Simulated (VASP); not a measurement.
# I (Pm-3m) in VASP: relaxation of cell and atoms with PBEsol

Aim: the relaxation of cell and atoms of I with PBEsol.

Everything below comes from runs of VASP 6.6.1. Logs are shortened: lines on timing, memory, paths and dates and some standing lists are left out, and cuts for length are marked.

### Step 1. The cell of the first run

It takes space group Pm-3m (No. 221, cubic). Conventional cell: a = 3.300 Å, b = 3.300 Å, c = 3.300 Å, α = 90.00°, β = 90.00°, γ = 90.00°. I (site symmetry m-3m) has 6 I at 3.30 Å within 4.3 Å.

### Step 2. Relaxation of cell and atoms, PBEsol

INCAR

```
PREC = Accurate
ENCUT = 500
EDIFF = 1E-7
ISMEAR = -1
SIGMA = 0.02
LREAL = False
LASPH = True
NELM = 120
ALGO = Normal
ISIF = 3
LWAVE = False
LCHARG = False
GGA = PS
IBRION = 2
NSW = 80
EDIFFG = -0.03
GGA_COMPAT = False
NELMIN = 4
```

KPOINTS

```
regular mesh
0
Gamma
  7 7 7
```

POSCAR

```
I
1.0
    3.3000000000      0.0000000000      0.0000000000
    0.0000000000      3.3000000000      0.0000000000
    0.0000000000      0.0000000000      3.3000000000
I
1
Direct
    0.0000000000      0.0000000000      0.0000000000
```

Potentials or basis: VASP PAW PBE potentials, release 64 (I).

Launch:

```console
> cat potpaw_PBE.64/I/POTCAR > POTCAR
> mpirun -np 1 vasp_std > vasp.out
```

OUTCAR:

```text
PREC = Accurate
   ENCUT = 500
   EDIFF = 1E-7
   ISMEAR = -1
   LREAL = False
   LASPH = True
   NELM = 120
   ISIF = 3
   GGA = PS
   IBRION = 2
   NSW = 80
   EDIFFG = -0.03
   NELMIN = 4

 ion  position               nearest neighbor table
   1  0.000  0.000  0.000-

  LATTYP: Found a simple cubic cell.
 ALAT       =     3.3000000000

  Lattice vectors:

 A1 = (   3.3000000000,   0.0000000000,   0.0000000000)
 A2 = (   0.0000000000,   3.3000000000,   0.0000000000)
 A3 = (   0.0000000000,   0.0000000000,   3.3000000000)

Analysis of symmetry for initial positions (statically):
=====================================================================
 Subroutine PRICEL returns:
 Original cell was already a primitive cell.

 Routine SETGRP: Setting up the symmetry group for a
 simple cubic supercell.

 Subroutine GETGRP returns: Found 48 space group operations
 (whereof 48 operations were pure point group operations)
 out of a pool of 48 trial point group operations.

The static configuration has the point symmetry O_h .

Analysis of symmetry for dynamics (positions and initial velocities):
=====================================================================
 Subroutine PRICEL returns:
 Original cell was already a primitive cell.

 Routine SETGRP: Setting up the symmetry group for a
 simple cubic supercell.

 Subroutine GETGRP returns: Found 48 space group operations
 (whereof 48 operations were pure point group operations)
 out of a pool of 48 trial point group operations.

The dynamic configuration has the point symmetry O_h .

 Subroutine INISYM returns: Found 48 space group operations
 (whereof 48 operations are pure point group operations),
 and found     1 'primitive' translations

----------------------------------------------------------------------------------------

                                     Primitive cell

  volume of cell :      35.9370

  direct lattice vectors                    reciprocal lattice vectors
     3.300000000  0.000000000  0.000000000     0.303030303  0.000000000  0.000000000
     0.000000000  3.300000000  0.000000000     0.000000000  0.303030303  0.000000000
     0.000000000  0.000000000  3.300000000     0.000000000  0.000000000  0.303030303

  length of vectors
     3.300000000  3.300000000  3.300000000     0.303030303  0.303030303  0.303030303

  position of ions in fractional coordinates (direct lattice)
     0.000000000  0.000000000  0.000000000

  ion indices of the primitive-cell ions
   primitive index   ion index
                 1           1

----------------------------------------------------------------------------------------

 KPOINTS: regular mesh

Automatic generation of k-mesh.
 Grid dimensions read from file:
 generate k-points for:    7    7    7

 Generating k-lattice:

  Cartesian coordinates                     Fractional coordinates (reciprocal lattice)
     0.043290043  0.000000000  0.000000000     0.142857143  0.000000000  0.000000000
     0.000000000  0.043290043  0.000000000     0.000000000  0.142857143  0.000000000
     0.000000000  0.000000000  0.043290043     0.000000000  0.000000000  0.142857143

  Length of vectors
     0.043290043  0.043290043  0.043290043

  Shift w.r.t. Gamma in fractional coordinates (k-lattice)
     0.000000000  0.000000000  0.000000000

 Subroutine IBZKPT returns following result:
 ===========================================

 Found     20 irreducible k-points:

 Following reciprocal coordinates:
            Coordinates               Weight
  0.000000  0.000000  0.000000      1.000000
  0.142857  0.000000  0.000000      6.000000
  0.285714  0.000000  0.000000      6.000000
  0.428571  0.000000  0.000000      6.000000
  0.142857  0.142857  0.000000     12.000000
  0.285714  0.142857  0.000000     24.000000
[... 12 lines left out ...]
  0.428571  0.428571  0.285714     24.000000
  0.428571  0.428571  0.428571      8.000000
   k-points           NKPTS =     20   k-points in BZ     NKDIM =     20   number of bands    NBANDS=      7
   number of dos      NEDOS =    301   number of ions     NIONS =      1
   total plane-waves  NPLWV =  13824
   dimension x,y,z NGX =    24 NGY =   24 NGZ =   24
   dimension x,y,z NGXF=    48 NGYF=   48 NGZF=   48
   ions per type =               1
   NGX,Y,Z   is equivalent  to a cutoff of  12.09, 12.09, 12.09 a.u.
   NGXF,Y,Z  is equivalent  to a cutoff of  24.18, 24.18, 24.18 a.u.
 SYSTEM =  unknown system
   PREC   = accura    normal or accurate (medium, high low for compatibility)
   ISTART =      0    job   : 0-new  1-cont  2-samecut
   ICHARG =      2    charge: 1-file 2-atom 10-const
   ISPIN  =      1    spin polarized calculation?
   LNONCOLLINEAR =      F non collinear calculations
   LSORBIT =      F    spin-orbit coupling
   LASPH  =      T    aspherical Exc in radial PAW
   ENCUT  =  500.0 eV  36.75 Ry    6.06 a.u.   6.02  6.02  6.02*2*pi/ulx,y,z
   NELM   =    120;   NELMIN=  4; NELMDL= -5     # of ELM steps
   EDIFF  = 0.1E-06   stopping-criterion for ELM
   LREAL  =      F    real-space projection
   EDIFFG = -.3E-01   stopping-criterion for IOM
   NSW    =     80    number of steps for IOM
   IBRION =      2    ionic relax: 0-MD 1-quasi-New 2-CG
   NFREE  =      1    steps in history (QN), initial steepest desc. (CG)
   ISIF   =      3    stress and relaxation
   ISYM   =      2    0-nonsym 1-usesym 2-fastsym
   POTIM  = 0.5000    time-step for ionic-motion
   TEBEG  =    0.0;   TEEND  =   0.0 temperature during run
   PSTRESS=    0.0 pullay stress
   NELECT =       7.0000    total number of electrons
   NUPDOWN=      -1.0000    fix difference up-down
   EMIN   =  10.00;   EMAX   =-10.00  energy-range for DOS
   EFERMI =   0.00;   METHOD = LEGACY
   ISMEAR =    -1;   SIGMA  =   0.02  broadening in eV -4-tet -1-fermi 0-gaus
   EFERMI_NEDOS =   21; number of points for ismear=-14 and -15
   IALGO  =     38    algorithm
   IMIX   =      4    mixing-type and parameters
     AMIX     =   0.40;   BMIX     =  1.00
     AMIX_MAG =   1.60;   BMIX_MAG =  1.00
  volume/ion in A,a.u.               =      35.94       242.51
  Fermi-wavevector in a.u.,A,eV,Ry     =   0.948987  1.793325 12.253083  0.900576
  Thomas-Fermi vector in A             =   2.077227
   LORBIT       =      0    0 simple, 1 ext, 2 COOP (PROOUT), +10 PAW based schemes
   GGA     = PS    functional components
   LHFCALC =     F    Hartree Fock is set to
   AEXX    =    0.0000 exact exchange contribution
   IVDW    =     0    specifies the selected vdW correction
   LEPSILON=     F    determine dielectric tensor
   LRPA    =     F    only Hartree local field effects (RPA)
 conjugate gradient relaxation of ions
 non-spin polarized calculation
  energy-cutoff  :      500.00
  volume of cell :       35.94
 maximum number of plane-waves:       928
   NGX = 13   NGY = 13   NGZ = 13

--------------------------------------- Ionic step        1  -------------------------------------------

 number of electron       6.9999997 magnetization

 Free energy of the ion-electron system (eV)
  ---------------------------------------------------
  ext. energy  EPLUGINS =         0.00000000
  ---------------------------------------------------
  free energy    TOTEN  =        -1.46029167 eV

  energy without entropy =       -1.45887726  energy(sigma->0) =       -1.45958446

------------------------ aborting loop because EDIFF is reached ----------------------------------------

  FORCE on cell =-STRESS in cart. coord.  units (eV):
  Direction    XX          YY          ZZ          XY          YZ          ZX
  --------------------------------------------------------------------------------------
  -------------------------------------------------------------------------------------
  Total        0.5399441      0.5399441      0.5399441     -0.0000000      0.0000000     -0.0000000
  in kB       24.0722998     24.0722998     24.0722998     -0.0000000      0.0000000     -0.0000000
  external PRESSURE =      24.0722998 kB  Pullay stress =       0.0000000 kB

 VOLUME and BASIS-vectors are now :
 -----------------------------------------------------------------------------
  energy-cutoff  :      500.00
  volume of cell :       35.94
      direct lattice vectors                 reciprocal lattice vectors
     3.300000000  0.000000000  0.000000000     0.303030303  0.000000000  0.000000000
     0.000000000  3.300000000  0.000000000     0.000000000  0.303030303  0.000000000
     0.000000000  0.000000000  3.300000000     0.000000000  0.000000000  0.303030303
[... 36 lines left out ...]
 POSITION                                       TOTAL-FORCE (eV/Angst)
 -----------------------------------------------------------------------------------
      0.00000      0.00000      0.00000        -0.000000      0.000000      0.000000
 -----------------------------------------------------------------------------------
    total drift:                               -0.000000      0.000000      0.000000

  FREE ENERGIE OF THE ION-ELECTRON SYSTEM (eV)
  ---------------------------------------------------
  free  energy   TOTEN  =        -1.4771493213 eV

  energy  without entropy=       -1.4758990731  energy(sigma->0) =       -1.47652420

--------------------------------------- Ionic step        3  -------------------------------------------

 number of electron       7.0000002 magnetization

 Free energy of the ion-electron system (eV)
  ---------------------------------------------------
  ext. energy  EPLUGINS =         0.00000000
  ---------------------------------------------------
  free energy    TOTEN  =        -1.47756358 eV

  energy without entropy =       -1.47629168  energy(sigma->0) =       -1.47692763

 E-fermi :   3.8729     XC(G=0):  -8.6987

 val. band max:        3.8704069936   @ k =   0.0000   0.0000   0.0000
 cond. band min:       3.9996873733   @ k =   0.1429   0.0000   0.0000
 fundamental gap:      0.1292803798
 Fermi energy:         3.8729475523

 k-point     1 :       0.0000    0.0000    0.0000
  band No.  band energies     occupation
      1      -9.9394      2.00000
      2       3.8704      1.06343
      3       3.8704      1.06343
      4       3.8704      1.06343
      5       9.3569      0.00000
      6      10.3535      0.00000
      7      10.3535      0.00000

 k-point     2 :       0.1429    0.0000    0.0000
  band No.  band energies     occupation
      1      -9.7855      2.00000
      2       2.4785      2.00000
      3       3.9997      0.00353
      4       3.9997      0.00353
      5       9.8412      0.00000
      6      10.5433      0.00000
      7      11.9685      0.00000
[... 200 lines left out ...]
 POSITION                                       TOTAL-FORCE (eV/Angst)
 -----------------------------------------------------------------------------------
      0.00000      0.00000      0.00000        -0.000000      0.000000      0.000000
 -----------------------------------------------------------------------------------
    total drift:                               -0.000000      0.000000      0.000000

  FREE ENERGIE OF THE ION-ELECTRON SYSTEM (eV)
  ---------------------------------------------------
  free  energy   TOTEN  =        -1.4775635820 eV

  energy  without entropy=       -1.4762916845  energy(sigma->0) =       -1.47692763

 reached required accuracy - stopping structural energy minimisation
```

Wall time 19 s (1 thread of Intel Xeon 8481C, shared host); peak memory 0.13 GiB.

Results:

```yaml
Free_energy: -1.4776 eV
Relaxed_volume: 38.40 Å³/atom
Relaxed_cell: a = 3.374 Å, b = 3.374 Å, c = 3.374 Å, α = 90.00°, β = 90.00°, γ = 90.00°
Space_group_after_relaxing_to_0.1_Å: Pm-3m (No. 221)
Energy_gained_by_relaxing: 17.3 meV/atom
Ionic_steps: 3
Pressure_after_relaxing: 0.0 GPa
Band_gap_on_the_k_mesh: zero (an odd number of electrons rules out a gap without spin polarisation)
```

Step by step:
```tsv
step	energy change (eV)	largest force (eV/Å)	pressure (GPa)	volume (Å³)
1	0.0000	0.0000	2.41	35.94
2	-0.0169	0.0000	-0.32	38.82
3	-0.0173	0.0000	0.01	38.40
```

Final structure:
```xyz
1
Lattice="3.3736 0.0000 0.0000 0.0000 3.3736 0.0000 0.0000 0.0000 3.3736" Properties=species:S:1:pos:R:3 pbc="T T T"
I     0.0000    0.0000    0.0000
```

Caveat: the PAW data sets were made with another functional, which shifts forces and pressure a little; spin-orbit coupling is left out, which moves the levels of the heavy elements; an odd number of electrons without spin polarisation forces a metal; a magnetic or distorted state may lie lower.

The gap in the log of VASP goes by the Fermi energy; the results here count the filled bands.